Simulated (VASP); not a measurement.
Write the native input for VASP 6.6.1 that does the following.

| Quantity | Value |
| --- | --- |
| Task | single point |
| Functional | PBE |
| Potentials or basis | VASP PAW PBE potentials, release 64 (Pb_d, S) |
| Cutoff | 500 eV |
| k mesh | 6 × 6 × 6 |
| Occupations | fermi-dirac, width 0.01 eV |
| Spin | no spin polarisation |
| Dipole correction | no |
| Further INCAR settings | ALGO = Normal; EDIFF = 1e-06; NBANDS = 17 |

The structure of PbS lies in POSCAR:

```
PbS
1.0
    4.1563440194      0.0000000000      0.0000000000
    2.0781720097      3.5994995077      0.0000000000
    2.0781720097      1.1998331692      3.3936406810
Pb S
1 1
Direct
    0.0000000000      0.0000000000      0.0000000000
    0.5000000000      0.5000000000      0.5000000000
```

The input as run:

INCAR

```
ALGO = Normal ; EDIFF = 1E-6
ENCUT = 500 ; GGA = PE
GGA_COMPAT = False ; ISIF = 2
ISMEAR = -1 ; LASPH = True
LCHARG = True ; LELF = True
LREAL = False ; LVHAR = True
LWAVE = False ; NBANDS = 17
NELM = 120 ; PREC = Accurate
SIGMA = 0.01
```

KPOINTS

```
k-points
0
Gamma
  6 6 6
```

Potentials or basis: VASP PAW PBE potentials, release 64 (Pb_d, S).

Launch:

```console
$ cat potpaw_PBE.64/Pb_d/POTCAR potpaw_PBE.64/S/POTCAR > POTCAR
$ mpirun -np 1 vasp_std > vasp.out
```

Results of the run:

The pressure is 3.9 GPa. The band gap on the k mesh is 0.26 eV.

Caveat: the cell stands under pressure; spin-orbit coupling is left out, which moves the levels of the heavy elements.

Run time: 18 s on 1 thread of Intel Xeon 8259CL, on a shared host, peak memory 0.17 GiB.
